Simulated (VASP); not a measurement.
# C19O2 in VASP: further runs, part 2 of 2

VASP 6.6.1. Earlier steps stand in the parts before.

## Step 5: Single point, PBEsol

The input, INCAR:

```
PREC     = Accurate       # precision mode
ENCUT    = 520            # plane-wave cutoff, eV
EDIFF    = 1E-7           # SCF threshold, eV
ISMEAR   = 0              # smearing method
SIGMA    = 0.02           # smearing width, eV
LREAL    = Auto         
LASPH    = T              # aspherical terms in the spheres
NELM     = 100            # most SCF steps
ALGO     = Normal         # electronic algorithm
ISIF     = 2              # what is computed and relaxed
LWAVE    = F              # write WAVECAR
LCHARG   = T              # write CHGCAR
GGA      = PS             # functional
LELF     = T              # ELF
LVHAR    = T            
NBANDS   = 60             # bands
```

The input, KPOINTS:

```
Automatic mesh
0
Gamma
  2 2 1
```

The input, POSCAR:

```
C19O2
1.0
    7.3980000000      0.0000000000      0.0000000000
   -3.6990000000      6.4068560000      0.0000000000
    0.0000000000      0.0000000000     13.0000000000
C O
19 2
Direct
    0.0011760836     -0.0138654591      0.0611190769
    0.2252233174      0.0975077323      0.0611572308
    0.0011904091      0.3194886852      0.0610706923
    0.2252238377      0.4308283189      0.0611188462
    0.0011606806      0.6528187929      0.0611810000
    0.2252191204      0.7641706010      0.0611861538
    0.3344170051     -0.0138829404      0.0612012308
    0.5584896940      0.0974797935      0.0612857692
    0.3344321535      0.3194471672      0.0611810000
    0.5584953181      0.4308241047      0.0612376923
    0.3344376726      0.6527747775      0.0612050000
    0.5585061066      0.7641173768      0.0612566923
    0.6678107060     -0.0138746680      0.0612616923
    0.8919526148      0.0975205311      0.0611002308
    0.6677968127      0.3194819737      0.0612238462
    0.8919275796      0.4308470488      0.0611341538
    0.6678029252      0.6527972534      0.0612306154
    0.8919058971      0.7641721618      0.0611755385
    0.7279016847      0.1448460836      0.3370743846
    0.5476668025      0.0757185740      0.3429242308
    0.9082781922      0.2144563574      0.3317523077
```

On the command line:

```sh
$ cat potpaw_PBE.64/C/POTCAR potpaw_PBE.64/O/POTCAR > POTCAR
$ mpirun -np 1 vasp_std > vasp.out
```

It took 4.2 min on 1 thread of Intel Xeon Platinum 8488C (Sapphire Rapids), shared host; peak memory 0.61 GiB.

Results (log left out):

| Property | Result |
| --- | --- |
| Free energy | -196.8227 eV |
| Largest force | 0.735 eV/Å |
| Band gap on the k mesh | 0.15 eV, direct |

Forces in eV/Å, atoms in the order of the input:
```
C    0.002  0.018  0.003
C    0.004 -0.009  0.000
C    0.007  0.004 -0.006
C    0.002 -0.005  0.004
C    0.002  0.008 -0.001
C    0.000 -0.004  0.001
C    0.001  0.008  0.003
C    0.002 -0.010 -0.007
C   -0.005  0.004 -0.001
C    0.006 -0.006  0.000
C    0.001  0.008 -0.002
C    0.000 -0.001  0.003
C    0.001  0.005 -0.001
C    0.000 -0.006 -0.003
C   -0.002  0.003  0.003
C   -0.008 -0.005  0.001
C   -0.006  0.005 -0.002
C   -0.002 -0.014  0.001
C   -0.006  0.015  0.020
O   -0.675 -0.290  0.041
O    0.676  0.270 -0.056
```

Levels at points of the mesh, in eV from the valence-band top:
| k point | band 42 | band 43 | band 44 | band 45 | band 46 | band 47 |
| --- | --- | --- | --- | --- | --- | --- |
| (0.00, 0.00, 0.00) | -2.75 | 0.00 | 0.00 | 0.15 | 0.16 | 3.02 |
| (0.50, 0.00, 0.00) | -2.56 | -2.56 | -2.36 | 1.85 | 2.54 | 2.55 |
| (0.00, 0.50, 0.00) | -2.55 | -2.54 | -2.27 | 1.71 | 2.50 | 2.51 |
| (0.50, 0.50, 0.00) | -2.57 | -2.56 | -2.22 | 1.62 | 2.54 | 2.56 |

Caveat: the k points lie up to 0.49 Å⁻¹ apart; the PAW data sets were made with another functional, which shifts forces and pressure a little.

## Step 6: Single point, PBEsol

The input, INCAR:

```
PREC     = Accurate       # precision mode
ENCUT    = 520            # plane-wave cutoff, eV
EDIFF    = 1E-6           # SCF threshold, eV
ISMEAR   = 0              # smearing method
SIGMA    = 0.02           # smearing width, eV
LREAL    = Auto         
LASPH    = True           # aspherical terms in the spheres
NELM     = 100            # most SCF steps
ALGO     = Normal         # electronic algorithm
ISIF     = 2              # what is computed and relaxed
LWAVE    = False          # write WAVECAR
LCHARG   = False          # write CHGCAR
GGA      = PS             # functional
NBANDS   = 60             # bands
```

The input, KPOINTS:

```
regular mesh
0
Gamma
  2 2 1
```

The input, POSCAR:

```
C19O2
1.0
    7.3980000000      0.0000000000      0.0000000000
   -3.6990000000      6.4068560000      0.0000000000
    0.0000000000      0.0000000000     13.0000000000
C O
19 2
Direct
    0.0016786382     -0.0124410475      0.0605727692
    0.2257262587      0.0989096680      0.0605780769
    0.0016789420      0.3209126286      0.0605075385
    0.2257214936      0.4322350932      0.0605572308
    0.0016732393      0.6542472626      0.0605929231
    0.2257322113      0.7655898619      0.0605747692
    0.3349504251     -0.0124457300      0.0605594615
    0.5589919528      0.0988917185      0.0605245385
    0.3349402389      0.3208693937      0.0605806154
    0.5589976224      0.4322185484      0.0605986154
    0.3349439548      0.6541993452      0.0605867692
    0.5590028902      0.7655272727      0.0605957692
    0.6682717568     -0.0124664890      0.0605116923
    0.8924092087      0.0989106045      0.0604804615
    0.6682757073      0.3208790708      0.0605356923
    0.8924010020      0.4322502332      0.0605346923
    0.6682872046      0.6542051203      0.0606049231
    0.8923922067      0.7655730049      0.0605895385
    0.7805321050      0.1365281193      0.3409588462
    0.5996121235      0.0650187861      0.3432103846
    0.9614621763      0.2080619574      0.3388220769
```

Potentials or basis: VASP PAW PBE potentials, release 64 (C, O).

On the command line:

```sh
$ cat potpaw_PBE.64/C/POTCAR potpaw_PBE.64/O/POTCAR > POTCAR
$ mpirun -np 1 vasp_std > vasp.out
```

It took 3.6 min on 1 thread of Intel Xeon Platinum 8488C (Sapphire Rapids), shared host; peak memory 0.61 GiB.

Results (log left out):

```yaml
Free_energy: -196.8224 eV
Largest_force: 0.701 eV/Å
Band_gap_on_the_k_mesh: 0.15 eV, direct
```

Forces on the atoms (eV/Å):
```
C    0.004  0.005 -0.001
C    0.007 -0.004 -0.001
C    0.001  0.004 -0.005
C    0.001  0.002  0.003
C    0.001  0.011 -0.002
C   -0.001 -0.005  0.001
C    0.004  0.005  0.003
C    0.000 -0.010 -0.001
C   -0.001 -0.001 -0.002
C    0.000 -0.008  0.002
C    0.000  0.005 -0.001
C   -0.002 -0.004 -0.002
C    0.000  0.004  0.000
C   -0.007 -0.009  0.001
C    0.000  0.004 -0.001
C   -0.008 -0.005 -0.001
C   -0.006  0.011 -0.002
C   -0.001 -0.007  0.000
C    0.001  0.004 -0.004
O   -0.638 -0.275  0.024
O    0.645  0.275 -0.011
```

Levels at points of the mesh, in eV from the valence-band top:
```
           k point  band 40  band 41  band 42  band 43  band 44  band 45  band 46  band 47  band 48  band 49
(0.00, 0.00, 0.00)    -4.45    -3.10    -2.75     0.00     0.00     0.15     0.16     3.01     3.99     4.03
(0.50, 0.00, 0.00)    -2.60    -2.59    -2.56    -2.56    -2.36     1.85     2.54     2.55     2.61     2.62
(0.00, 0.50, 0.00)    -2.63    -2.63    -2.55    -2.54    -2.27     1.71     2.50     2.51     2.67     2.68
(0.50, 0.50, 0.00)    -2.62    -2.62    -2.57    -2.56    -2.22     1.62     2.54     2.56     2.65     2.66
```

Caveat: the k points lie up to 0.49 Å⁻¹ apart; the PAW data sets were made with another functional, which shifts forces and pressure a little.
